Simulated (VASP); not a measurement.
**GaN: single point with PBE+D3(BJ)**

Crystal: GaN.

```xyz
4
Lattice="3.2184 0.0000 0.0000 -1.6092 2.7872 0.0000 0.0000 0.0000 5.2430" Properties=species:S:1:pos:R:3 pbc="T T T"
Ga    0.0000    1.8582    5.2385
Ga    1.6092    0.9291    2.6170
N     0.0982    1.9148    1.9313
N     1.6092    0.9291    4.5922
```

- Program: VASP 6.6.1
- Task: single point
- Functional: PBE
- Dispersion: D3(BJ)
- Potentials or basis: VASP PAW PBE potentials, release 64 (Ga_d, N)
- Cutoff: 600 eV
- k mesh: 12 × 12 × 6
- Occupations: gaussian, width 0.05 eV
- Spin: no spin polarisation
- Dipole correction: no
- Further INCAR settings: ALGO = Normal; EDIFF = 1e-06; NBANDS = 26

```
Pressure                   : -3.0 GPa
Largest force              : 1.162 eV/Å
Band gap on the k mesh     : 1.60 eV
Dispersion energy per atom : -0.247 eV
```

Forces in eV/Å, atoms in the order of the input:
```
Ga   0.086  0.050 -0.242
Ga   0.757  0.437 -0.060
N   -0.897 -0.518  0.525
N    0.054  0.031 -0.223
```

Stress tensor (GPa, compression positive):
```
-4.70 -2.21  1.15
-2.21 -2.15  0.66
 1.15  0.66 -2.04
```

Levels at points of the mesh, in eV from the valence-band top:
```
           k point  band 14  band 15  band 16  band 17  band 18  band 19  band 20  band 21  band 22  band 23
(0.00, 0.00, 0.00)    -1.27    -0.94    -0.20    -0.13     0.00     1.60     4.01     8.82     9.63     9.69
(0.50, 0.00, 0.00)    -4.92    -4.34    -2.79    -2.03    -1.06     4.86     5.18     5.37     8.22    10.07
(0.00, 0.50, 0.00)    -5.40    -4.15    -2.68    -2.39    -0.97     4.88     5.30     6.06     8.23     9.71
(0.00, 0.00, 0.50)    -3.90    -0.83    -0.64    -0.61    -0.33     3.94     3.96     8.02     8.46     9.75
(0.50, 0.00, 0.50)    -6.18    -2.08    -2.04    -2.03    -1.96     4.26     4.36     7.26     7.35     9.61
(0.00, 0.50, 0.50)    -6.57    -2.10    -1.99    -1.89    -1.67     4.07     4.16     7.40     7.74     9.55
```

Wall time 6.1 min on 1 thread of Oxide Virtual Turin-like Processor, on a shared host, peak memory 0.38 GiB.

Caveat: three body term missing; forces of over 1 eV/Å act on the atoms, so gaps and moduli don't describe the material at rest.
